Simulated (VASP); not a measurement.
# Hf7ZnHO16 (a cell with a defect) in VASP: further runs, part 2 of 2

VASP 6.6.1. Earlier steps stand in the parts before.

### 5 Single point, PBE

File INCAR:

```
PREC = Accurate ; ENCUT = 520
EDIFF = 1E-6 ; ISMEAR = 0
SIGMA = 0.01 ; LREAL = False
LASPH = True ; NELM = 120
ALGO = Normal ; ISIF = 2
LWAVE = False ; LCHARG = False
GGA = PE ; NELECT = 180.0
NBANDS = 108 ; GGA_COMPAT = False
```

File KPOINTS:

```
Automatic mesh
0
Gamma
  1 1 1
  0.25 0.25 0.25
```

File POSCAR:

```
Hf7ZnHO16
1.0
   -0.8929106200      5.2124939800      5.2775973300
    4.2687115500      0.0000000000      5.2725637200
    5.1616221700      5.2124939800     -0.0050336100
Hf Zn O H
7 1 16 1
Direct
    0.4508700772      0.2666787437      0.0037938240
    0.9486270834      0.7778545852      0.5031758768
    0.0219514715      0.7781602595      0.9366938196
    0.5169948460      0.2835186148      0.4397091025
    0.0828945811      0.2201303044      0.4734062536
    0.5587066236      0.7413789978      0.9721526132
    0.9930860129      0.2256100644      0.0472085031
    0.4748404123      0.7197916383      0.5243370949
    0.1321045125      0.8495198249      0.5998350571
    0.6509794707      0.3378797871      0.0859905630
    0.1104753161      0.4185771186      0.1306828654
    0.6310960226      0.9311180459      0.6325412624
    0.3631614385      0.6612625632      0.8963368550
    0.8814434783      0.1616009296      0.3772278697
    0.4049331026      0.0882979781      0.3580615912
    0.9052423245      0.5806032129      0.8539708438
    0.3056795800      0.0311017481      0.0414969546
    0.8046977833      0.5255204926      0.5481468321
    0.0459812750      0.1303916484      0.7920470260
    0.5634724408      0.6089167799      0.2799219663
    0.2020294323      0.4700066905      0.4532871310
    0.7070373129      0.9707920288      0.9523526718
    0.4603103804      0.3709828225      0.6956908160
    0.9619390586      0.8761591538      0.1916290892
    0.7751735140      0.4488046161      0.6998080078
```

Launch:

```sh
cat potpaw_PBE.64/Hf_pv/POTCAR potpaw_PBE.64/Zn/POTCAR potpaw_PBE.64/O/POTCAR potpaw_PBE.64/H/POTCAR > POTCAR
mpirun -np 1 vasp_std > vasp.out
```

It took 2.2 min on 1 thread of Intel Xeon (Emerald Rapids), shared host; peak memory 0.43 GiB.

The run converged. Its results:

| Quantity | Value |
| --- | --- |
| Free energy | -227.6034 eV |
| Largest force | 0.252 eV/Å |

Forces in eV/Å, atoms in the order of the input:
```
Hf  -0.074 -0.050  0.104
Hf  -0.073 -0.005  0.037
Hf   0.048  0.020  0.109
Hf  -0.013  0.066  0.144
Hf   0.075  0.088  0.049
Hf   0.013  0.157  0.042
Hf  -0.019 -0.029 -0.085
Zn   0.034  0.056  0.053
O    0.163 -0.133 -0.060
O   -0.058 -0.031 -0.032
O   -0.088  0.008  0.032
O   -0.037 -0.003 -0.017
O    0.105  0.092 -0.032
O   -0.050  0.024  0.040
O    0.130 -0.158  0.015
O    0.087 -0.020  0.018
O    0.024  0.038  0.052
O   -0.126  0.041  0.119
O   -0.026 -0.046 -0.032
O   -0.069 -0.212 -0.117
O   -0.019 -0.053 -0.107
O   -0.019 -0.086 -0.073
O   -0.044  0.075 -0.195
O   -0.014  0.086 -0.013
H    0.049  0.075 -0.052
```

Levels at points of the mesh, in eV from the Fermi level:
| k point | band 88 | band 89 | band 90 | band 91 | band 92 | band 93 |
| --- | --- | --- | --- | --- | --- | --- |
| (0.25, 0.25, 0.25) | -0.40 | -0.17 | -0.07 | 4.35 | 4.47 | 4.55 |

Caveat: the k points lie up to 0.55 Å⁻¹ apart; the cell carries a net charge on a neutralising background, which shifts energy and pressure; the cell is charged against a uniform background, so pressure and absolute levels hang on convention; spin-orbit coupling is left out, which moves the levels of the heavy elements.

### 6 Single point, PBE, collinear spin

File INCAR:

```
PREC     = Accurate       # precision mode
ENCUT    = 520            # plane-wave cutoff, eV
EDIFF    = 1E-6           # SCF threshold, eV
ISMEAR   = -1             # smearing method
SIGMA    = 0.01           # smearing width, eV
LREAL    = F              # projectors in reciprocal space
LASPH    = T              # aspherical terms in the spheres
NELM     = 200            # most SCF steps
ALGO     = Normal         # electronic algorithm
ISIF     = 2              # what is computed and relaxed
LWAVE    = F              # write WAVECAR
LCHARG   = F              # write CHGCAR
ISPIN    = 2              # spin polarisation
MAGMOM   = -0.01 0 0 -0.01 0 0 0 0.04 0.01 0.01 0.01 0.2 0.13 0.04 0.01 0.01 0.12 0.01 0.09 0.31 0.17 0.27 0.56 0.1 0 # initial moments
LORBIT   = 11             # projections on sites
NUPDOWN  = 2.0            # fixed moment
LMAXMIX  = 4              # l up to which the mixer works
GGA      = PE             # functional
NBANDS   = 112            # bands
NELECT   = 178.0        
GGA_COMPAT= F
```

File KPOINTS:

```
regular mesh
0
Gamma
  1 1 1
```

File POSCAR:

```
Hf7ZnHO16
1.0
   -0.8929106187      5.2124939765      5.2775973300
    4.2687115496      0.0000000000      5.2725637241
    5.1616221682      5.2124939765     -0.0050336059
Hf Zn O H
7 1 16 1
Direct
    0.4492849970      0.2619681131      0.0182684575
    0.9512940564      0.7766465406      0.5015226275
    0.0261781010      0.7746333992      0.9332041803
    0.5224160668      0.2774855937      0.4322990307
    0.0763679975      0.2229549531      0.4726808559
    0.5609802021      0.7397263979      0.9673124864
    0.9950318026      0.2260287887      0.0438412887
    0.4720146170      0.7272126047      0.5300449165
    0.1299360718      0.8535316741      0.5970202807
    0.6459861113      0.3459279526      0.0915091972
    0.1155968870      0.4178469264      0.1298661149
    0.6279384186      0.9363940481      0.6402837614
    0.3754374676      0.6541269147      0.8709408795
    0.8755080785      0.1661387377      0.3747704641
    0.4049127748      0.0889470582      0.3595333693
    0.9023474055      0.5831546019      0.8566278065
    0.3079806557      0.0301348308      0.0348596047
    0.8022286504      0.5341199873      0.5453456652
    0.0388417308      0.1342139212      0.7913284009
    0.5400222926      0.6229808494      0.2917787430
    0.2044813756      0.4691365135      0.4600820029
    0.7045083616      0.9638797805      0.9636144729
    0.4850069972      0.3416709006      0.7016355940
    0.9695802161      0.8728992008      0.1873179811
    0.7708003373      0.4520496455      0.6961555497
```

Potentials or basis: VASP PAW PBE potentials, release 64 (Hf_pv, Zn, O, H).

Launch:

```sh
cat potpaw_PBE.64/Hf_pv/POTCAR potpaw_PBE.64/Zn/POTCAR potpaw_PBE.64/O/POTCAR potpaw_PBE.64/H/POTCAR > POTCAR
mpirun -np 1 vasp_gam > vasp.out
```

It took 3.1 min on 1 thread of Intel Xeon 8481C, shared host; peak memory 0.52 GiB.

Results (log left out):

```
Free energy                                           : -232.4017 eV
Largest force                                         : 0.405 eV/Å
Net moment                                            : 2.00 μB per cell
Site moments                                          : Hf -0.03, -0.01 (each value once); Zn +0.03; O +0.01, +0.16, +0.11, +0.03, +0.10, +0.02, +0.08, +0.27, +0.14, +0.23, +0.47, +0.09 (each value once); H +0.00 μB
Valence electrons inside the program's atomic spheres : Hf 8.35, 8.34, 8.27, 8.29, 8.33 (each value once); Zn 10.61; O 5.10, 5.08, 5.09, 5.05, 5.02, 5.07, 5.14, 4.99, 5.03, 4.95, 5.06 (each value once); H 0.74
```

Forces in eV/Å, atoms in the order of the input:
```
Hf   0.261  0.124  0.121
Hf  -0.068  0.147  0.235
Hf  -0.148 -0.039  0.210
Hf  -0.198 -0.232  0.083
Hf  -0.216  0.183 -0.145
Hf  -0.080  0.306  0.047
Hf   0.108 -0.069 -0.075
Zn   0.048 -0.033  0.084
O    0.331 -0.064 -0.225
O   -0.049  0.045 -0.155
O   -0.185  0.174  0.032
O    0.124  0.029  0.183
O   -0.015 -0.001 -0.131
O   -0.075 -0.110  0.158
O    0.215 -0.241  0.222
O    0.108 -0.106  0.000
O    0.020  0.071 -0.206
O    0.060 -0.037 -0.012
O   -0.045 -0.050  0.167
O   -0.128 -0.272 -0.104
O   -0.079  0.007  0.101
O   -0.077 -0.044  0.108
O   -0.085  0.017 -0.388
O    0.126  0.117 -0.281
H    0.046  0.080 -0.030
```

Caveat: the k points lie up to 1.11 Å⁻¹ apart, too coarse for converged energies, forces and pressures; the cell carries a net charge on a neutralising background, which shifts energy and pressure; the cell is charged against a uniform background, so pressure and absolute levels hang on convention; spin-orbit coupling is left out, which moves the levels of the heavy elements; the total moment is fixed, so each spin has its own Fermi level and the state may be an excited one.
